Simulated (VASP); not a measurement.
Write the native input for VASP 6.6.1 that does the following.

- Task: single point
- Functional: LDA
- Potentials or basis: VASP PAW LDA potentials, release 64 (Fe, O)
- Cutoff: 600 eV
- k mesh: 5 × 5 × 5
- Occupations: methfessel-paxton, width 0.15 eV
- Spin: collinear spin, ferromagnetic start
- Starting moments: [4.5, 0.0] μB
- Dipole correction: no
- Further INCAR settings: ALGO = Normal; EDIFF = 1e-06; NBANDS = 18

The structure of FeO lies in POSCAR:

```
FeO
1.0
    1.5188210000      0.8768917132      2.5195773333
   -1.5188210000      0.8768917132      2.5195773333
    0.0000000000     -1.7537834264      2.5195773333
Fe O
1 1
Direct
    0.0000000000      0.0000000000      0.0000000000
    0.5000000000      0.5000000000      0.5000000000
```

These files were run (other wordings do the same):

INCAR

```
ALGO = Normal
EDIFF = 1E-6
ENCUT = 600
GGA_COMPAT = False
ISIF = 2
ISMEAR = 1
ISPIN = 2
LASPH = True
LCHARG = True
LELF = True
LMAXMIX = 4
LORBIT = 11
LREAL = False
LVHAR = True
LWAVE = False
MAGMOM = 4.5 0
NBANDS = 18
NELM = 200
PREC = Accurate
SIGMA = 0.15
```

KPOINTS

```
k-points
0
Gamma
  5 5 5
```

Potentials or basis: VASP PAW LDA potentials, release 64 (Fe, O).

Launch:

```bash
$ cat potpaw_LDA.64/Fe/POTCAR potpaw_LDA.64/O/POTCAR > POTCAR
$ mpirun -np 1 vasp_std > vasp.out
```

It gave:

| Property | Result |
| --- | --- |
| Pressure | -16.6 GPa |
| Band gap on the k mesh | zero (filled and empty bands overlap) |
| Net moment | 4.00 μB per cell |
| Site moments | Fe +3.58; O +0.32 μB |
| Valence electrons inside the program's atomic spheres | Fe 6.76; O 4.95 |

Caveat: the k points lie up to 0.51 Å⁻¹ apart, too coarse for converged energies and pressures of a metal; a cell with one magnetic atom can't hold antiferromagnetic order, which such compounds often take; semilocal functionals often make such compounds metallic where correlation or magnetic order opens a gap, which also shifts bond lengths.

Run time: 22 s on 1 thread of AMD EPYC 7R43 64-Core Processor (Zen 3), with other jobs on the host, peak memory 0.12 GiB.
